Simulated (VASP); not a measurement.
Be3ZnSe4: relaxation of cell and atoms with PBE

Crystal: Be3ZnSe4.

```
Be Zn Se
1.0
     5.46909    0.00000    0.00000
     0.00000    5.46909    0.00000
     0.00000    0.00000    5.46909
Be Zn Se
3 1 4
Direct
  0.00000 0.50000 0.00000
  0.50000 0.00000 0.00000
  0.00000 0.00000 0.50000
  0.00000 0.00000 0.00000
  0.25648 0.74352 0.74352
  0.25648 0.25648 0.25648
  0.74352 0.25648 0.74352
  0.74352 0.74352 0.25648
```

The cell was generated, and may not be a known phase.

| Property | Result |
| --- | --- |
| Program | VASP 6.6.1 |
| Task | relaxation of cell and atoms |
| Functional | PBE |
| Potentials or basis | VASP PAW PBE potentials, release 64 (Be, Zn, Se) |
| Cutoff | 600 eV |
| k mesh | 2 × 2 × 2 |
| Occupations | gaussian, width 0.15 eV |
| Spin | no spin polarisation |
| Dipole correction | no |
| Further INCAR settings | ALGO = Normal; EDIFF = 1e-07; IBRION = 2; EDIFFG = -0.08; NSW = 36; ISIF = 3 |

The relaxed volume is 19.20 Å³/atom, the relaxed cell is a = 5.355 Å, b = 5.355 Å, c = 5.355 Å, α = 90.00°, β = 90.00°, γ = 90.00° and the space group after relaxing (to 0.1 Å) is P-43m (No. 215). The energy gained by relaxing is 10.7 meV/atom and the ionic steps are 5. The pressure after relaxing is 0.0 GPa. The band gap on the k mesh is 2.68 eV.

Step by step:
| step | energy change (eV) | largest force (eV/Å) | pressure (GPa) | volume (Å³) |
| --- | --- | --- | --- | --- |
| 1 | 0.0000 | 0.1826 | -2.92 | 163.59 |
| 2 | -0.0591 | 0.4283 | 0.78 | 154.92 |
| 3 | -0.0656 | 0.2745 | -0.18 | 156.92 |
| 4 | -0.0774 | 0.1758 | -0.11 | 155.71 |
| 5 | -0.0853 | 0.0018 | 0.03 | 153.59 |

Final structure:
```yaml
crystal:
  lattice:
    - [5.35538, 0.00000, 0.00000]
    - [0.00000, 5.35538, 0.00000]
    - [0.00000, 0.00000, 5.35538]
  atoms:
    - { symbol: Be, position: [0.00000, 0.50000, 0.00000] }
    - { symbol: Be, position: [0.50000, 0.00000, 0.00000] }
    - { symbol: Be, position: [0.00000, 0.00000, 0.50000] }
    - { symbol: Zn, position: [0.00000, 0.00000, 0.00000] }
    - { symbol: Se, position: [0.25928, 0.74072, 0.74072] }
    - { symbol: Se, position: [0.25928, 0.25928, 0.25928] }
    - { symbol: Se, position: [0.74072, 0.25928, 0.74072] }
    - { symbol: Se, position: [0.74072, 0.74072, 0.25928] }
```

Levels at points of the mesh, in eV from the valence-band top:
```
           k point  band 19  band 20  band 21  band 22  band 23  band 24
(0.00, 0.00, 0.00)     0.00     0.00     0.00     2.68     2.68     2.68
(0.50, 0.00, 0.00)    -1.90    -0.99    -0.99     3.46     3.91     4.84
(0.50, 0.50, 0.00)    -1.05    -0.88    -0.88     4.28     4.39     4.39
(0.50, 0.50, 0.50)    -0.71    -0.71    -0.71     3.31     3.55     3.55
```

It took 2.5 min on 1 thread of Intel Xeon 8481C, on a shared host, peak memory 0.34 GiB.

Caveat: the k points lie up to 0.59 Å⁻¹ apart in the final cell.
